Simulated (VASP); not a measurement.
Wanted: the native input for a VASP 6.6.1 run.

```yaml
Task: single point
Functional: PBE
Potentials_or_basis: VASP PAW PBE potentials, release 64 (Mg, Se)
Cutoff: 600 eV
k_mesh: 3 × 3 × 2
Occupations: gaussian, width 0.15 eV
Spin: no spin polarisation
Dipole_correction: no
Further_INCAR_settings: ALGO = Normal; EDIFF = 1e-06; NBANDS = 21
```

The structure of MgSe lies in POSCAR:

```
MgSe
1.0
    5.6817443559      0.0000000000      0.0000000000
    0.0000000000      5.6817443559      0.0000000000
    0.0000000000      0.0000000000      7.7145689638
Mg Se
3 3
Direct
    0.0000000000      0.0000000000      0.3163145762
    0.0000000000      0.0000000000      0.6836854238
    0.5000000000      0.5000000000      0.0000000000
    0.0000000000      0.0000000000      0.0000000000
    0.0000000000      0.5000000000      0.0000000000
    0.5000000000      0.0000000000      0.0000000000
```

The input as run:

INCAR

```
  PREC = Accurate
  ENCUT = 600
  EDIFF = 1E-6
  ISMEAR = 0
  SIGMA = 0.15
  LREAL = F
  LASPH = T
  NELM = 120
  ALGO = Normal
  ISIF = 2
  LWAVE = F
  LCHARG = F
  GGA = PE
  NBANDS = 21
  GGA_COMPAT = F
```

KPOINTS

```
Automatic mesh
0
Gamma
  3 3 2
```

Potentials or basis: VASP PAW PBE potentials, release 64 (Mg, Se).

Run with:

```bash
$ cat potpaw_PBE.64/Mg/POTCAR potpaw_PBE.64/Se/POTCAR > POTCAR
$ mpirun -np 1 vasp_std > vasp.out
```

Results of the run:

```json
{"Pressure": "0.0 GPa", "Largest force": "0.029 eV/Å"}
```

Caveat: the k points lie up to 0.41 Å⁻¹ apart.

It took 48 s on 1 thread of Intel(R) Xeon(R) Platinum 8375C CPU @ 2.90GHz (Ice Lake), on a shared host, peak memory 0.37 GiB.
